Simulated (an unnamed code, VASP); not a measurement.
# Two plane-wave programs on HfO2

```
Hf O
1.0
     5.16727    0.00000    0.00000
     0.00000    5.00476    0.00000
     0.00000    0.00000    5.03269
Hf O
4 8
Direct
  0.96699 0.73252 0.74144
  0.53301 0.73252 0.24144
  0.46699 0.26748 0.74144
  0.03301 0.26748 0.24144
  0.63213 0.92865 0.87927
  0.86787 0.92865 0.37927
  0.23395 0.53988 0.49229
  0.26605 0.53988 0.99229
  0.76605 0.46012 0.99229
  0.73395 0.46012 0.49229
  0.13213 0.07135 0.87927
  0.36787 0.07135 0.37927
```

Alike in both runs: task relaxation of the atoms; functional PBE; k mesh 4 × 5 × 4; occupations fermi-dirac, width 0.05 eV; no spin polarisation.

```csv
,VASP,unnamed code
version,VASP 6.6.1,unnamed code
potentials or method,"VASP PAW PBE potentials, release 64 (Hf_pv, O)",unnamed-code PAW
plane-wave cutoff (eV),520,420
valence electrons in the cell,88,152
```

VASP gave:

| Quantity | Value |
| --- | --- |
| gap on the k mesh at the Fermi level, each at its own relaxed structure (eV) | 4.49 |

**Question.** Estimate the unnamed code's values.

**Answer.** gap on the k mesh at the Fermi level, each at its own relaxed structure (eV): 4.55.

VASP's potentials hold 88 valence electrons a cell and the unnamed code's 152, so a difference there can come from the potentials and not from the codes.

Neither program's run includes spin-orbit coupling. Noted on the unnamed code's run: odd divisions of the mesh miss points on the zone boundary, where band edges often lie, so the gap on the mesh can be too wide.

Cost of the runs:

|  | VASP | unnamed code |
| --- | --- | --- |
| wall time | not given | 67 s |
| run on | 2 cores (one MPI rank each) | 4 threads |
| processor | Intel Xeon Platinum 8259CL (Skylake/Cascade Lake) | Arm Neoverse V1 |
| launch command | `mpirun -np 2 vasp_std > vasp.out` | `dft run input.yaml --threads 4 --pin off --max-ram 11264MiB --backend cpu --events-out ev --progress --plain --runs-dir out` |

Each time is that of a single run on a host shared with other jobs, which can slow it. The unnamed code's time covers its whole relaxation, of 6 steps. The unnamed code was a development build.
